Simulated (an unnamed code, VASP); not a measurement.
# Two plane-wave programs on ScC3

```
CELL_PARAMETERS angstrom
4.96813 0.00000 0.00000
-2.48406 4.30253 0.00000
0.00000 0.00000 3.98769
ATOMIC_POSITIONS crystal
Sc 0.33333 0.66667 0.25000
Sc 0.66667 0.33333 0.75000
C 0.83300 0.66600 0.25000
C 0.16700 0.83300 0.75000
C 0.33400 0.16700 0.25000
C 0.16700 0.33400 0.75000
C 0.83300 0.16700 0.25000
C 0.66600 0.83300 0.75000
```

Alike in both runs: task relaxation of cell and atoms; functional PBE; k mesh 6 × 6 × 4; occupations gaussian, width 0.1 eV; no spin polarisation.

```csv
,VASP,unnamed code
version,VASP 6.6.1,unnamed code
potentials or method,"VASP PAW PBE potentials, release 64 (Sc_sv, C_h)","scalar-relativistic, plane waves, PAW"
plane-wave cutoff (eV),1300,420
valence electrons in the cell,46,46
```

The unnamed code gave:

| Item | Value |
| --- | --- |
| gap on the k mesh at the Fermi level, each at its own relaxed structure (eV) | none |
| relaxed volume (Å³/atom) | 11.78 |
| relaxed length of the cell vector where the two differ most in proportion (Å) | 4.522 |

Task: Which values does VASP return?

Result: gap on the k mesh at the Fermi level, each at its own relaxed structure (eV): none; relaxed volume (Å³/atom): 11.79; relaxed length of the cell vector where the two differ most in proportion (Å): 4.524.

A gap of «none» marks a metal or a gap that the smearing closes.

The k mesh is coarse, so the values compare programs but aren't converged.

Run times:

|  | VASP | unnamed code |
| --- | --- | --- |
| wall time | not given | 57 s |
| run on | 1 core | 1 thread |
| processor | Intel Xeon 6975P-C (Granite Rapids) | Intel Xeon Platinum 8375C (Ice Lake) |
| launch command | `mpirun -np 1 vasp_std > vasp.out` | `dft run input.yaml --threads 1 --pin off --max-ram 2560MiB --backend cpu --events-out ev --progress --plain --runs-dir out` |

Each time is that of a single run on a shared host, so it is rough. The unnamed code's time covers its whole relaxation, of 18 steps. The unnamed code was a development build. These times show the scale of the cost.
